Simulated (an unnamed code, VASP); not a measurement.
## Two plane-wave programs on AlN

```
Al N
1.0
     3.27368    0.00000    0.00000
    -1.63684    2.83509    0.00000
     0.00000    0.00000    4.10814
Al N
2 2
Direct
  0.33333 0.66667 0.75000
  0.66667 0.33333 0.25000
  0.33333 0.66667 0.25000
  0.66667 0.33333 0.75000
```

Alike in both runs: task relaxation of cell and atoms; functional LDA; k mesh 6 × 6 × 4; occupations gaussian, width 0.02 eV; no spin polarisation.

```csv
,VASP,unnamed code
version,VASP 6.6.1,unnamed code
potentials or method,"VASP PAW LDA potentials, release 64 (Al, N), cutoff 600 eV","scalar-relativistic, plane waves, PAW"
valence electrons in the cell,16,16
```

The unnamed code gave:

| Item | Value |
| --- | --- |
| gap on the k mesh at the Fermi level, each at its own relaxed structure (eV) | 3.62 |
| relaxed volume (Å³/atom) | 9.53 |
| relaxed cell length with the largest relative difference (Å) | 3.276 |

Estimate VASP's values.

gap on the k mesh at the Fermi level, each at its own relaxed structure (eV): 3.61; relaxed volume (Å³/atom): 9.55; relaxed cell length with the largest relative difference (Å): 3.279.

LDA's correlation is that of Perdew and Zunger in VASP and of Perdew and Wang (1992) in the unnamed code.

Run times:

- unnamed code: 0.88 s of wall time on 4 threads of an AMD EPYC 9R45 (Zen 5), started by `dft run input.yaml --threads 4 --pin off --max-ram 10240MiB --backend cpu --events-out ev --progress --plain --runs-dir out`.

Each time is that of a single run on a shared host, so it is rough. The unnamed code's time covers its whole relaxation, of 6 steps. The unnamed code was a development build. These times show the scale of the cost.
